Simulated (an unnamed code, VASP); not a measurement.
# TiSe in VASP and in the unnamed code

```
Ti Se
1.0
     0.00000    3.10300    3.10300
     3.10300    0.00000    3.10300
     3.10300    3.10300    0.00000
Ti Se
1 1
Cartesian
  0.0000 0.0000 0.0000
  1.5515 1.5515 1.5515
```

Alike in both runs: task single point; functional r2SCAN; k mesh 5 × 5 × 5; occupations gaussian, width 0.05 eV; collinear spin.

|  | VASP | unnamed code |
| --- | --- | --- |
| version | VASP 6.6.1 | unnamed code |
| potentials or method | VASP PAW PBE potentials, release 64 (Ti_sv, Se) | scalar-relativistic, plane waves, PAW |
| plane-wave cutoff (eV) | 550 | 500 |
| valence electrons in the cell | 18 | 28 |

|  | VASP | unnamed code | unnamed code less VASP |
| --- | --- | --- | --- |
| gap on the k mesh at the Fermi level (eV) | 0.15 | 0.18 | +0.028 |
| least direct gap on the mesh (eV) | 0.17 | 0.20 | +0.031 |
| pressure (GPa) | -4.4 | -4.5 | -0.07 |
| net moment per atom (μB) | 1.00 | 1.00 | 0.000 |
| size of the moment on the site where the two differ most (μB) | 1.67 | 1.63 | -0.041 |

VASP's potentials were made for PBE, not for r2SCAN. Site moments also hang on the region over which each program counts them. VASP's potentials hold 18 valence electrons a cell and the unnamed code's 28, so a difference there can come from the potentials and not from the codes. The unnamed code's warnings: specified occupation not kept, stability check not made, symmetry narrowed by occupation matrices.

Time and hardware:

|  | VASP | unnamed code |
| --- | --- | --- |
| wall time | not given | 203 s |
| run on | 1 core | 2 threads |
| processor | Intel Xeon 8259CL | Arm Neoverse N1 |
| launch command | `mpirun -np 1 vasp_std > vasp.out` | `dft run input.yaml --threads 2 --pin off --max-ram 3072MiB --backend cpu --events-out ev --progress --plain --runs-dir out` |

Each time is that of a single run on a shared host, so it is rough. A time includes anything else that the run computed. The unnamed code was a development build.
